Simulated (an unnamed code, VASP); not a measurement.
## Two plane-wave programs on Ag2O

```
CELL_PARAMETERS angstrom
4.70807 0.00000 0.00000
0.00000 4.70807 0.00000
0.00000 0.00000 4.70807
ATOMIC_POSITIONS crystal
Ag 0.25000 0.25000 0.25000
Ag 0.25000 0.75000 0.75000
Ag 0.75000 0.75000 0.25000
Ag 0.75000 0.25000 0.75000
O 0.00000 0.00000 0.00000
O 0.50000 0.50000 0.50000
```

Alike in both runs: task single point; functional r2SCAN; k mesh 4 × 4 × 4; occupations fermi-dirac, width 0.02 eV; no spin polarisation.

|  | VASP | unnamed code |
| --- | --- | --- |
| version | VASP 6.6.1 | unnamed code |
| potentials or method | VASP PAW PBE potentials, release 64 (Ag, O) | plane waves, PAW |
| plane-wave cutoff (eV) | 660 | 500 |
| valence electrons in the cell | 56 | 88 |

The unnamed code gave:

```
pressure (GPa) : 2.8
```

Problem. Which values does VASP return?

Solution. Pressure (GPa): 2.6.

VASP's potentials were made for PBE, not for r2SCAN. With one functional, cell and mesh, what is left measures potentials, basis and numerics. VASP's potentials hold 56 valence electrons a cell and the unnamed code's 88, so a difference there can come from the potentials and not from the codes.

How long it took:

|  | VASP | unnamed code |
| --- | --- | --- |
| wall time | not given | 3.4 s |
| run on | 1 core | 2 threads |
| processor | Intel Xeon 6975P-C (Granite Rapids) | Arm Neoverse V2 |
| launch command | `mpirun -np 1 vasp_std > vasp.out` | `dft run input.yaml --threads 2 --pin off --max-ram 3686MiB --backend cpu --events-out ev --progress --plain --runs-dir out` |

Each run was timed once on a shared host, so it is rough. A time includes anything else that the run computed. The unnamed code was a development build.
